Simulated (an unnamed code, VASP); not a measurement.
## Two plane-wave programs on NaI

```
CELL_PARAMETERS angstrom
4.03507 -0.02163 -0.02163
-0.02163 4.03507 -0.02163
-0.02163 -0.02163 4.03507
ATOMIC_POSITIONS crystal
Na 0.00000 0.00000 0.00000
I 0.50000 0.50000 0.50000
```

Change from the starting cell: epitaxial_111 strain +0.4%.

Alike in both runs: task single point; functional HSE06; k mesh 4 × 4 × 4; no spin polarisation.

|  | VASP | unnamed code |
| --- | --- | --- |
| version | VASP 6.6.1 | unnamed code |
| potentials or method | VASP PAW PBE potentials, release 64 (Na_pv, I) | plane waves, PAW |
| plane-wave cutoff (eV) | 520 | 420 |
| occupations | gaussian, width 0.01 eV | fixed |
| valence electrons in the cell | 14 | 26 |

VASP gave:

```
gap on the k mesh at the Fermi level (eV) : 3.23
pressure (GPa)                            : 0.3
```

Task: Which values does the unnamed code return?

Result: gap on the k mesh at the Fermi level (eV): 3.25; pressure (GPa): 0.3.

VASP's potentials hold 14 valence electrons a cell and the unnamed code's 26, so a difference there can come from the potentials and not from the codes. The unnamed code's warnings: stress exchange threshold loose, stress scf threshold loose.

Spin-orbit coupling is off throughout.

Time and hardware:

|  | VASP | unnamed code |
| --- | --- | --- |
| wall time | not given | 27 s |
| run on | 1 core | 4 threads |
| processor | Intel Xeon 6975P-C (Granite Rapids) | Arm Neoverse N1 |
| launch command | `mpirun -np 1 vasp_std > vasp.out` | `dft run input.yaml --threads 4 --pin off --max-ram 3686MiB --backend cpu --events-out ev --progress --plain --runs-dir out` |

Each time is that of a single run on a host shared with other jobs, which can slow it. A time includes anything else that the run computed. The unnamed code was a development build. These times show the scale of the cost.
